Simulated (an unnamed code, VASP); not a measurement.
# MnHg in VASP and in the unnamed code

```xyz
2
Lattice="3.3525 0.0000 0.0000 0.0000 3.3525 0.0000 0.0000 0.0000 3.3780" Properties=species:S:1:pos:R:3 pbc="T T T"
Mn    1.6762    1.6762    1.6890
Hg    0.0000    0.0000    0.0000
```

Change from the starting cell: volume scaled by 1.06.

Alike in both runs: task single point; functional PBE; k mesh 11 × 11 × 11; occupations fermi-dirac, width 0.05 eV; collinear spin.

```csv
,VASP,unnamed code
version,VASP 6.6.1,unnamed code
potentials or method,"VASP PAW PBE potentials, release 64 (Mn_pv, Hg), cutoff 520 eV","all-electron LAPW, scalar-relativistic"
```

```tsv
	VASP	unnamed code	unnamed code less VASP
pressure (GPa)	-1.9	-2.2	-0.32
traceless stress, the component that is largest in VASP (GPa)	-0.14	-0.14	+0.002
net moment per atom (μB)	2.01	2.01	0.000
size of the moment on the site where the two differ most (μB)	3.92	4.04	+0.129
```

Site moments also hang on the region over which each program counts them. The unnamed code ran all-electron here, and VASP with PAW potentials.

Spin-orbit coupling is off throughout.
